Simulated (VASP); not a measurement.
A run of VASP 6.6.1 is set up as follows.

Contents of INCAR:

```
  PREC = Accurate
  ENCUT = 500
  EDIFF = 1E-6
  ISMEAR = -1
  SIGMA = 0.05
  LREAL = False
  LASPH = True
  NELM = 120
  ALGO = Normal
  ISIF = 2
  LWAVE = False
  LCHARG = False
  GGA = CA
  NBANDS = 12
  GGA_COMPAT = False
```

File KPOINTS:

```
Automatic mesh
0
Gamma
  17 17 17
```

POSCAR

```
Sc
1.0
   -1.4340651093      1.4340651093      1.4340651093
    1.4340651093     -1.4340651093      1.4340651093
    1.4340651093      1.4340651093     -1.4340651093
Sc
1
Direct
    0.0000000000      0.0000000000      0.0000000000
```

Potentials or basis: VASP PAW LDA potentials, release 64 (Sc_sv).

The run is started by

```console
$ cat potpaw_LDA.64/Sc_sv/POTCAR > POTCAR
$ mpirun -np 1 vasp_std > vasp.out
```

**Question.** Predict the pressure.

**Answer.** 95.4 GPa.

**Question.** Predict the band gap on the k mesh.

**Answer.** Zero (an odd number of electrons rules out a gap without spin polarisation).

Caveat: the cell stands under pressure.

The LDA single point behind this took 16 s of wall time on one MPI rank of Intel Xeon 8481C. The host was shared with other jobs, which can slow a run.
